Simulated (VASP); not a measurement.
A run of VASP 6.6.1:

INCAR

```
PREC = Accurate
ENCUT = 520
EDIFF = 1E-6
ISMEAR = 0
SIGMA = 0.1
LREAL = False
LASPH = True
NELM = 60
ALGO = Fast
ISIF = 2
LWAVE = False
LCHARG = False
GGA = PE
NBANDS = 48
```

The input KPOINTS:

```
Automatic mesh
0
Gamma
  12 12 2
```

POSCAR

```
Be3AgRh4
1.0
    2.7535852522      0.0000000000      0.0000000000
   -1.3767926261      2.3846747799      0.0000000000
    0.0000000000      0.0000000000     15.1339096399
Be Ag Rh
3 1 4
Direct
    0.6666666667      0.3333333333      0.5000000000
    0.3333333333      0.6666666667      0.2712621071
    0.3333333333      0.6666666667      0.7287378929
    0.6666666667      0.3333333333      0.0000000000
    0.0000000000      0.0000000000      0.1609945485
    0.0000000000      0.0000000000      0.6135986194
    0.0000000000      0.0000000000      0.3864013806
    0.0000000000      0.0000000000      0.8390054515
```

Potentials or basis: VASP PAW PBE potentials, release 64 (Be, Ag, Rh_pv).

Run with:

```bash
$ cat potpaw_PBE.64/Be/POTCAR potpaw_PBE.64/Ag/POTCAR potpaw_PBE.64/Rh_pv/POTCAR > POTCAR
$ mpirun -np 1 vasp_std > vasp.out
```

Hardware: 1 thread of AMD EPYC 7R13 Processor (Zen 3) (shared host).

Q: Estimate the wall time of this run.

A: Wall time 2.7 min on 1 thread of AMD EPYC 7R13 Processor (Zen 3), on a shared host, peak memory 0.28 GiB. Counts: scf iterations 17, k points 38.
